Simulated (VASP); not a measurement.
Cu: electric field gradients with PBE

Crystal: Cu.

```
Cu
1.0
     0.00000    1.79036    1.79036
     1.79036    0.00000    1.79036
     1.79036    1.79036    0.00000
Cu
1
Direct
  0.00000 0.00000 0.00000
```

```yaml
Program: VASP 6.6.1
Task: electric field gradients
Functional: PBE
Potentials_or_basis: VASP PAW PBE potentials, release 64 (Cu)
Cutoff: 520 eV
k_mesh: 20 × 20 × 20
Occupations: fermi-dirac, width 0.03 eV
Spin: no spin polarisation
Dipole_correction: no
Further_INCAR_settings: ALGO = Normal; EDIFF = 1e-08; NBANDS = 12
```

The pressure is 6.9 GPa. The band gap on the k mesh is zero (an odd number of electrons rules out a gap without spin polarisation) and the largest electric field gradient by atom is zero within the noise of the run.

Levels at points of the mesh, in eV from the Fermi level:
```
           k point  band 4  band 5  band 6  band 7  band 8  band 9
(0.00, 0.00, 0.00)   -3.09   -2.23   -2.23   22.85   25.72   25.72
(0.50, 0.00, 0.00)   -1.64   -1.64   -1.06    3.93   21.33   22.55
(0.50, 0.50, 0.00)   -1.49   -1.49    1.50    7.34   13.33   13.33
```

Wall time 57 s on 1 thread of Intel Xeon 8259CL, with other jobs on the host, peak memory 0.15 GiB.

Caveat: the cell stands under pressure.
